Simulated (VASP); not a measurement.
Wanted: the native input for a VASP 6.6.1 run.

```yaml
Task: electric field gradients
Functional: r2SCAN
Potentials_or_basis: VASP PAW PBE potentials, release 64 (H, N, F)
Cutoff: 520 eV
k_mesh: 5 × 5 × 3
Occupations: fermi-dirac, width 0.02 eV
Spin: no spin polarisation
Dipole_correction: no
Further_INCAR_settings: ALGO = Normal; EDIFF = 1e-08; NBANDS = 28
```

The system is H4NF.

```
H N F
1.0
     4.43600    0.00000    0.00000
    -2.21800    3.84169    0.00000
     0.00000    0.00000    7.15800
H N F
8 2 2
Direct
  0.33333 0.66667 0.22730
  0.66667 0.33333 0.72730
  0.46231 0.53769 0.42309
  0.92462 0.46231 0.92309
  0.46231 0.92462 0.42309
  0.53769 0.46231 0.92309
  0.07538 0.53769 0.42309
  0.53769 0.07538 0.92309
  0.33333 0.66667 0.37432
  0.66667 0.33333 0.87432
  0.33333 0.66667 0.99761
  0.66667 0.33333 0.49761
```

The input as run:

POSCAR

```
H4NF
1.0
    4.4360000000      0.0000000000      0.0000000000
   -2.2180000000      3.8416886912      0.0000000000
    0.0000000000      0.0000000000      7.1580000000
H N F
8 2 2
Direct
    0.3333333333      0.6666666667      0.2273009923
    0.6666666667      0.3333333333      0.7273009923
    0.4623077734      0.5376922266      0.4230887851
    0.9246155468      0.4623077734      0.9230887851
    0.4623077734      0.9246155468      0.4230887851
    0.5376922266      0.4623077734      0.9230887851
    0.0753844532      0.5376922266      0.4230887851
    0.5376922266      0.0753844532      0.9230887851
    0.3333333333      0.6666666667      0.3743215702
    0.6666666667      0.3333333333      0.8743215702
    0.3333333333      0.6666666667     -0.0023889177
    0.6666666667      0.3333333333      0.4976110823
```

INCAR.step1

```
SYSTEM = H4NF
ALGO = Normal ; EDIFF = 1E-4
ENCUT = 520 ; GGA = PE
ISMEAR = -1 ; LASPH = .TRUE.
LCHARG = .FALSE. ; LREAL = .FALSE.
LWAVE = .TRUE. ; NBANDS = 28
NELM = 60 ; PREC = Accurate
SIGMA = 0.02
```

INCAR.step2

```
SYSTEM = H4NF
ALGO = Normal ; EDIFF = 1E-8
ENCUT = 520 ; ISIF = 2
ISMEAR = -1 ; ISTART = 1
LASPH = .TRUE. ; LCHARG = .FALSE.
LEFG = .TRUE. ; LMIXTAU = .TRUE.
LREAL = .FALSE. ; LWAVE = .FALSE.
METAGGA = R2SCAN ; NBANDS = 28
NELM = 60 ; PREC = Accurate
SIGMA = 0.02
```

KPOINTS

```
k-points
0
G
  5 5 3
  0 0 0
```

Potentials or basis: VASP PAW PBE potentials, release 64 (H, N, F).

The run is started by

```sh
$ cat potpaw_PBE.64/H/POTCAR potpaw_PBE.64/N/POTCAR potpaw_PBE.64/F/POTCAR > POTCAR
$ cp INCAR.step1 INCAR
$ mpirun -np 1 vasp_std > vasp.out
$ cp INCAR.step2 INCAR
$ mpirun -np 1 vasp_std > vasp.out
```

Results of the run:

```json
{
  "Pressure": "-1.5 GPa",
  "Largest force": "0.316 eV/Å",
  "Band gap on the k mesh": "6.58 eV (least direct gap 6.83 eV)",
  "Largest electric field gradient by atom": "H +22.1, +22.6 (each value once); N -0.5; F -0.0 V/Å²"
}
```

Caveat: without QUAD_EFG the Cq values of the log hold for a quadrupole moment of 1 mb, not for the nuclei; the PAW data sets were made with another functional, which shifts forces and pressure a little.

It took 3.5 min on 1 thread of Intel(R) Xeon(R) Platinum 8259CL CPU @ 2.50GHz (Skylake/Cascade Lake), with other jobs on the host, peak memory 0.28 GiB.
